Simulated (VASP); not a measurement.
Input of a VASP 6.6.1 run:

Contents of INCAR:

```
ALGO = Normal ; DIPOL = 0.5 0.5 0.500
EDIFF = 1E-7 ; ENCUT = 520
GGA = PE ; IDIPOL = 3
ISIF = 2 ; ISMEAR = 0
IVDW = 12 ; LASPH = True
LCHARG = False ; LDIPOL = True
LREAL = False ; LWAVE = False
NBANDS = 18 ; NELM = 100
PREC = Accurate ; SIGMA = 0.02
```

The input KPOINTS:

```
k-points
0
Gamma
  9 9 1
```

The input POSCAR:

```
PtS2
1.0
    3.4940000000      0.0000000000      0.0000000000
   -1.7470000000      3.0258927608      0.0000000000
    0.0000000000      0.0000000000     30.8254864268
S Pt
2 1
Direct
    0.6666666667      0.3333333333      0.4604061398
    0.3333333333      0.6666666667      0.5395938602
    0.0000000000      0.0000000000      0.5000000000
```

Potentials or basis: VASP PAW PBE potentials, release 64 (S, Pt).

The run is started by

```sh
$ cat potpaw_PBE.64/S/POTCAR potpaw_PBE.64/Pt/POTCAR > POTCAR
$ mpirun -np 1 vasp_std > vasp.out
```

Problem. Predict the largest force.

Solution. 0.626 eV/Å.

Problem. Predict the band gap on the k mesh.

Solution. 1.92 eV (least direct gap 2.01 eV).

Forces in eV/Å, atoms in the order of the input:
```
S    0.000  0.000 -0.626
S    0.000  0.000  0.626
Pt   0.000  0.000  0.000
```

Caveat: spin-orbit coupling is left out, which moves the levels of the heavy elements.

Run time: the PBE+D3(BJ) single point behind this (3 atoms in its input) took 1.9 min on one MPI rank of Intel Xeon 8481C. The host was shared with other jobs.
